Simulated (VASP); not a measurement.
# ZrO2 (Fm-3m) in VASP: single point with r2SCAN+D4

Aim: the single point of ZrO2 with r2SCAN+D4.

Everything below comes from runs of VASP 6.6.1. Logs are shortened: lines on timing, memory, paths and dates and some standing lists are left out, and cuts for length are marked.

### 1 The cell of the first run

Symmetry: Fm-3m, No. 225, cubic system. The conventional cell has a = 5.070 Å, b = 5.070 Å, c = 5.070 Å, α = 90.00°, β = 90.00°, γ = 90.00°. Zr (site symmetry m-3m) has 8 O at 2.20 Å within 2.9 Å. O (site symmetry -43m) has 4 Zr at 2.20 Å and 6 O at 2.54 Å within 2.9 Å.

### 2 Single point, r2SCAN+D4

The input, POSCAR:

```
ZrO2
1.0
    0.0000000000      2.5350000000      2.5350000000
    2.5350000000      0.0000000000      2.5350000000
    2.5350000000      2.5350000000      0.0000000000
Zr O
1 2
Direct
    0.0000000000      0.0000000000      0.0000000000
    0.2500000000      0.2500000000      0.2500000000
    0.7500000000      0.7500000000      0.7500000000
```

The input, INCAR.step1:

```
PREC = Accurate ; ENCUT = 660
ISMEAR = 0 ; SIGMA = 0.01
LREAL = False ; LASPH = True
NELM = 120 ; NBANDS = 19
GGA = PE ; ALGO = Normal
EDIFF = 1E-5 ; LWAVE = True
LCHARG = False ; GGA_COMPAT = False
```

The input, INCAR.step2:

```
PREC = Accurate ; ENCUT = 660
EDIFF = 1E-6 ; ISMEAR = 0
SIGMA = 0.01 ; LREAL = False
LASPH = True ; NELM = 120
ALGO = Normal ; ISIF = 2
LWAVE = False ; LCHARG = False
METAGGA = R2SCAN ; LMIXTAU = True
IVDW = 13 ; VDW_S6 = 1.0
VDW_S8 = 0.6018749 ; VDW_A1 = 0.51559235
VDW_A2 = 5.77342911 ; NBANDS = 19
ISTART = 1 ; GGA_COMPAT = False
```

The input, KPOINTS:

```
Automatic mesh
0
Gamma
  5 5 5
```

Potentials or basis: VASP PAW PBE potentials, release 64 (Zr_sv, O).

Run with:

```
$ cat potpaw_PBE.64/Zr_sv/POTCAR potpaw_PBE.64/O/POTCAR > POTCAR
$ cp INCAR.step1 INCAR
$ mpirun -np 1 vasp_std > vasp.out
$ cp INCAR.step2 INCAR
$ mpirun -np 1 vasp_std > vasp.out
```

OUTCAR:

```text
PREC = Accurate
   ENCUT = 660
   EDIFF = 1E-6
   ISMEAR = 0
   LREAL = False
   LASPH = True
   NELM = 120
   ISIF = 2
   METAGGA = R2SCAN
   IVDW = 13
   ISTART = 1

 ion  position               nearest neighbor table
   1  0.000  0.000  0.000-   3 2.20   3 2.20   3 2.20   2 2.20   3 2.20   2 2.20   2 2.20   2 2.20

   2  0.250  0.250  0.250-   1 2.20   1 2.20   1 2.20   1 2.20
   3  0.750  0.750  0.750-   1 2.20   1 2.20   1 2.20   1 2.20

  LATTYP: Found a face centered cubic cell.
 ALAT       =     5.0700000000

  Lattice vectors:

 A1 = (   0.0000000000,   2.5350000000,   2.5350000000)
 A2 = (   2.5350000000,   0.0000000000,   2.5350000000)
 A3 = (   2.5350000000,   2.5350000000,   0.0000000000)

Analysis of symmetry for initial positions (statically):
=====================================================================
 Subroutine PRICEL returns:
 Original cell was already a primitive cell.

 Routine SETGRP: Setting up the symmetry group for a
 face centered cubic supercell.

 Subroutine GETGRP returns: Found 48 space group operations
 (whereof 48 operations were pure point group operations)
 out of a pool of 48 trial point group operations.

The static configuration has the point symmetry O_h .

Analysis of symmetry for dynamics (positions and initial velocities):
=====================================================================
 Subroutine PRICEL returns:
 Original cell was already a primitive cell.

 Routine SETGRP: Setting up the symmetry group for a
 face centered cubic supercell.

 Subroutine GETGRP returns: Found 48 space group operations
 (whereof 48 operations were pure point group operations)
 out of a pool of 48 trial point group operations.

The dynamic configuration has the point symmetry O_h .

 Subroutine INISYM returns: Found 48 space group operations
 (whereof 48 operations are pure point group operations),
 and found     1 'primitive' translations

----------------------------------------------------------------------------------------

                                     Primitive cell

  volume of cell :      32.5810

  direct lattice vectors                    reciprocal lattice vectors
     0.000000000  2.535000000  2.535000000    -0.197238659  0.197238659  0.197238659
     2.535000000  0.000000000  2.535000000     0.197238659 -0.197238659  0.197238659
     2.535000000  2.535000000  0.000000000     0.197238659  0.197238659 -0.197238659

  length of vectors
     3.585031381  3.585031381  3.585031381     0.341627378  0.341627378  0.341627378

  position of ions in fractional coordinates (direct lattice)
     0.000000000  0.000000000  0.000000000
     0.250000000  0.250000000  0.250000000
     0.750000000  0.750000000  0.750000000

  ion indices of the primitive-cell ions
   primitive index   ion index
                 1           1
                 2           2
                 3           3

----------------------------------------------------------------------------------------

 KPOINTS: Automatic mesh

Automatic generation of k-mesh.
 Grid dimensions read from file:
 generate k-points for:    5    5    5

 Generating k-lattice:

  Cartesian coordinates                     Fractional coordinates (reciprocal lattice)
    -0.039447732  0.039447732  0.039447732     0.200000000  0.000000000  0.000000000
     0.039447732 -0.039447732  0.039447732     0.000000000  0.200000000  0.000000000
     0.039447732  0.039447732 -0.039447732     0.000000000  0.000000000  0.200000000

  Length of vectors
     0.068325476  0.068325476  0.068325476

  Shift w.r.t. Gamma in fractional coordinates (k-lattice)
     0.000000000  0.000000000  0.000000000

 Subroutine IBZKPT returns following result:
 ===========================================

 Found     10 irreducible k-points:

 Following reciprocal coordinates:
            Coordinates               Weight
  0.000000  0.000000  0.000000      1.000000
  0.200000  0.000000  0.000000      8.000000
  0.400000  0.000000  0.000000      8.000000
  0.200000  0.200000  0.000000      6.000000
  0.400000  0.200000  0.000000     24.000000
 -0.400000  0.200000  0.000000     24.000000
 -0.200000  0.200000  0.000000     12.000000
  0.400000  0.400000  0.000000      6.000000
 -0.400000  0.400000  0.000000     12.000000
 -0.400000  0.400000  0.200000     24.000000
   k-points           NKPTS =     10   k-points in BZ     NKDIM =     10   number of bands    NBANDS=     19
   number of dos      NEDOS =    301   number of ions     NIONS =      3
   total plane-waves  NPLWV =  27000
   dimension x,y,z NGX =    30 NGY =   30 NGZ =   30
   dimension x,y,z NGXF=    60 NGYF=   60 NGZF=   60
   ions per type =               1   2
   NGX,Y,Z   is equivalent  to a cutoff of  13.91, 13.91, 13.91 a.u.
   NGXF,Y,Z  is equivalent  to a cutoff of  27.82, 27.82, 27.82 a.u.
 SYSTEM =  unknown system
   PREC   = accura    normal or accurate (medium, high low for compatibility)
   ISTART =      1    job   : 0-new  1-cont  2-samecut
   ICHARG =      0    charge: 1-file 2-atom 10-const
   ISPIN  =      1    spin polarized calculation?
   LNONCOLLINEAR =      F non collinear calculations
   LSORBIT =      F    spin-orbit coupling
   LASPH  =      T    aspherical Exc in radial PAW
   ENCUT  =  660.0 eV  48.51 Ry    6.96 a.u.   7.51  7.51  7.51*2*pi/ulx,y,z
   NELM   =    120;   NELMIN=  2; NELMDL=  0     # of ELM steps
   EDIFF  = 0.1E-05   stopping-criterion for ELM
   LREAL  =      F    real-space projection
   EDIFFG = 0.1E-04   stopping-criterion for IOM
   NSW    =      0    number of steps for IOM
   IBRION =     -1    ionic relax: 0-MD 1-quasi-New 2-CG
   NFREE  =      0    steps in history (QN), initial steepest desc. (CG)
   ISIF   =      2    stress and relaxation
   ISYM   =      2    0-nonsym 1-usesym 2-fastsym
   POTIM  = 0.5000    time-step for ionic-motion
   TEBEG  =    0.0;   TEEND  =   0.0 temperature during run
   PSTRESS=    0.0 pullay stress
   NELECT =      24.0000    total number of electrons
   NUPDOWN=      -1.0000    fix difference up-down
   EMIN   =  10.00;   EMAX   =-10.00  energy-range for DOS
   EFERMI =   0.00;   METHOD = LEGACY
   ISMEAR =     0;   SIGMA  =   0.01  broadening in eV -4-tet -1-fermi 0-gaus
   EFERMI_NEDOS =   21; number of points for ismear=-14 and -15
   IALGO  =     38    algorithm
   IMIX   =      4    mixing-type and parameters
     AMIX     =   0.40;   BMIX     =  1.00
     AMIX_MAG =   1.60;   BMIX_MAG =  1.00
  volume/ion in A,a.u.               =      10.86        73.29
  Fermi-wavevector in a.u.,A,eV,Ry     =   1.478509  2.793977 29.742181  2.185989
  Thomas-Fermi vector in A             =   2.592781
   LORBIT       =      0    0 simple, 1 ext, 2 COOP (PROOUT), +10 PAW based schemes
   METAGGA = R2SCAN    functional components
   LHFCALC =     F    Hartree Fock is set to
   AEXX    =    0.0000 exact exchange contribution
   IVDW    =    13    specifies the selected vdW correction
   LEPSILON=     F    determine dielectric tensor
   LRPA    =     F    only Hartree local field effects (RPA)
 non-spin polarized calculation
 Gauss-broadening in eV      SIGMA  =   0.01
  energy-cutoff  :      660.00
  volume of cell :       32.58
 maximum number of plane-waves:      1279
 NGX is ok and might be reduce to    30
   NGX = 15   NGY = 15   NGZ = 15

 number of electron      23.9999997 magnetization

 Free energy of the ion-electron system (eV)
  ---------------------------------------------------
  ext. energy  EPLUGINS =         0.00000000
  ---------------------------------------------------
  free energy    TOTEN  =       -45.86131517 eV

  energy without entropy =      -45.86131517  energy(sigma->0) =      -45.86131517

 E-fermi :   7.0620     XC(G=0): -12.6007

 val. band max:        6.8428476654   @ k =  -0.4000   0.4000   0.0000
 cond. band min:      10.9543805912   @ k =   0.0000   0.0000   0.0000
 fundamental gap:      4.1115329258
 Fermi energy:         7.0619670229

 k-point     1 :       0.0000    0.0000    0.0000
  band No.  band energies     occupation
      1     -42.4823      2.00000
      2     -19.5778      2.00000
      3     -19.5778      2.00000
      4     -19.5778      2.00000
      5     -12.2047      2.00000
      6      -9.6315      2.00000
[... 11 lines left out ...]
     18      17.1678      0.00000
     19      22.3770      0.00000

 k-point     2 :       0.2000    0.0000    0.0000
  band No.  band energies     occupation
      1     -42.4644      2.00000
      2     -19.8671      2.00000
      3     -19.6037      2.00000
      4     -19.6037      2.00000
      5     -11.6822      2.00000
      6      -9.9636      2.00000
[... 11 lines left out ...]
     18      16.6493      0.00000
     19      21.6920      0.00000

 k-point     3 :       0.4000    0.0000    0.0000
  band No.  band energies     occupation
      1     -42.4353      2.00000
      2     -20.2779      2.00000
      3     -19.6452      2.00000
      4     -19.6452      2.00000
      5     -11.2382      2.00000
      6     -10.0044      2.00000
[... 11 lines left out ...]
     18      16.9863      0.00000
     19      21.8757      0.00000

 k-point     4 :       0.2000    0.2000    0.0000
  band No.  band energies     occupation
      1     -42.4585      2.00000
      2     -19.9016      2.00000
      3     -19.6422      2.00000
      4     -19.6422      2.00000
      5     -11.4605      2.00000
      6     -10.1139      2.00000
[... 99 lines left out ...]
     18      18.9981      0.00000
     19      23.5547      0.00000

 k-point     9 :      -0.4000    0.4000    0.0000
  band No.  band energies     occupation
      1     -42.4137      2.00000
      2     -20.3032      2.00000
      3     -19.9069      2.00000
      4     -19.7388      2.00000
      5     -10.7162      2.00000
      6     -10.1203      2.00000
[... 11 lines left out ...]
     18      20.2155      0.00000
     19      22.5814      0.00000

 k-point    10 :      -0.4000    0.4000    0.2000
  band No.  band energies     occupation
      1     -42.4174      2.00000
      2     -20.1942      2.00000
      3     -19.9692      2.00000
      4     -19.7353      2.00000
      5     -10.5034      2.00000
      6     -10.3957      2.00000
[... 11 lines left out ...]
     18      19.3414      0.00000
     19      23.4707      0.00000

------------------------ aborting loop because EDIFF is reached ----------------------------------------

  DFT-D4 for vdW energy calculation

  Edisp (eV):   -0.24833

  FORCE on cell =-STRESS in cart. coord.  units (eV):
  Direction    XX          YY          ZZ          XY          YZ          ZX
  --------------------------------------------------------------------------------------
  -------------------------------------------------------------------------------------
  Total       0.31532     0.31532     0.31532     0.00000     0.00000     0.00000
  in kB      15.50608    15.50608    15.50608     0.00000     0.00000     0.00000
  external pressure =       15.51 kB  Pullay stress =        0.00 kB

 VOLUME and BASIS-vectors are now :
 -----------------------------------------------------------------------------
  energy-cutoff  :      660.00
  volume of cell :       32.58
      direct lattice vectors                 reciprocal lattice vectors
     0.000000000  2.535000000  2.535000000    -0.197238659  0.197238659  0.197238659
     2.535000000  0.000000000  2.535000000     0.197238659 -0.197238659  0.197238659
     2.535000000  2.535000000  0.000000000     0.197238659  0.197238659 -0.197238659

 POSITION                                       TOTAL-FORCE (eV/Angst)
 -----------------------------------------------------------------------------------
      0.00000      0.00000      0.00000         0.000000     -0.000000      0.000000
      1.26750      1.26750      1.26750        -0.000000     -0.000000      0.000000
      3.80250      3.80250      3.80250        -0.000000      0.000000     -0.000000
 -----------------------------------------------------------------------------------
    total drift:                                0.000000     -0.000000      0.000000

  FREE ENERGIE OF THE ION-ELECTRON SYSTEM (eV)
  ---------------------------------------------------
  free  energy   TOTEN  =       -46.1096444797 eV

  energy  without entropy=      -46.1096444797  energy(sigma->0) =      -46.10964448
```

Wall time 34 s (1 thread of AMD EPYC 7R13 (Zen 3), shared host); peak memory 0.14 GiB.

Results:

* Free energy: -46.1096 eV
* Pressure: 1.6 GPa
* Band gap on the k mesh: 4.11 eV (least direct gap 4.46 eV)
* Dispersion energy per atom: -0.083 eV

Levels at points of the mesh, in eV from the valence-band top:
```csv
k point,band 10,band 11,band 12,band 13,band 14,band 15
"(0.00, 0.00, 0.00)",-0.35,-0.35,-0.35,4.11,4.11,7.47
```

Caveat: the k points lie up to 0.43 Å⁻¹ apart; the PAW data sets were made with another functional, which shifts forces and pressure a little; an odd mesh through Γ misses points on the zone boundary, where band edges can lie.
